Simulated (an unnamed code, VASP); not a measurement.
# One calculation of PbS, two programs

INCAR

```
ALGO = Normal
EDIFF = 1E-6
ENCUT = 520
GGA = PS
ISIF = 2
ISMEAR = 0
LASPH = True
LCHARG = True
LELF = True
LREAL = False
LVHAR = True
LWAVE = False
NBANDS = 17
NELM = 60
PREC = Accurate
SIGMA = 0.02
```

File KPOINTS:

```
k-points
0
Gamma
  9 9 9
```

The input POSCAR:

```
PbS
1.0
    2.1631965738      1.2489221241      3.2238136259
   -2.1631965738      1.2489221241      3.2238136259
    0.0000000000     -2.4978442484      3.2238136259
Pb S
1 1
Direct
    0.9863596633      0.9863596633      0.9863596633
    0.4692416667      0.4692416667      0.4692416667
```

Input for the unnamed code:

```yaml
crystal:
  lattice:
    - [2.1631965738, 1.2489221241, 3.2238136259]
    - [-2.1631965738, 1.2489221241, 3.2238136259]
    - [0.0, -2.4978442484, 3.2238136259]
  atoms:
    - { symbol: Pb, position: [0.9863596633, 0.9863596633, 0.9863596633] }
    - { symbol: S, position: [0.4692416667, 0.4692416667, 0.4692416667] }
basis:
  ecutwfc: 420
kpoints:
  mp_grid: { grid: [9, 9, 9] }
hamiltonian:
  xc: pbesol
scf:
  occupations: { method: gaussian, width: 0.02 }
output:
  forces: true
  stress: true
  eigenvalues: true
```

Alike in both runs: task single point; functional PBEsol; k mesh 9 × 9 × 9; occupations gaussian, width 0.02 eV; no spin polarisation.

```csv
,VASP,unnamed code
version,VASP 6.6.1,unnamed code
potentials or method,"VASP PAW PBE potentials, release 64 (Pb_d, S)","scalar-relativistic, plane waves, PAW"
plane-wave cutoff (eV),520,420
valence electrons in the cell,20,20
```

The unnamed code gave:

| Item | Value |
| --- | --- |
| pressure (GPa) | -0.8 |
| traceless stress, the component that is largest in VASP (GPa) | 2.12 |
| rms of the force components (eV/Å) | 0.084 |

Problem. What did VASP give for the same quantities?

Solution. Pressure (GPa): -0.9; traceless stress, the component that is largest in VASP (GPa): 2.12; rms of the force components (eV/Å): 0.085.

VASP's potentials were made for PBE, not for PBEsol. Atom by atom the forces differ by 0.001 eV/Å (rms over components). The functional is the same, so the differences come from potentials, cutoffs and numerics.

Neither program's run includes spin-orbit coupling.

Run times:

|  | unnamed code | VASP |
| --- | --- | --- |
| wall time | 12 s | not given |
| run on | 1 thread | 1 core |
| processor | not recorded | Intel Xeon 8259CL |
| launch command | `dft run input.yaml --threads 1 --pin off --max-ram 1331MiB --backend cpu --events-out ev --progress --plain --runs-dir out` | `mpirun -np 1 vasp_std > vasp.out` |

Each run was timed once on a shared host, so it is rough. A run may also have computed things that aren't shown. The unnamed code was a development build.
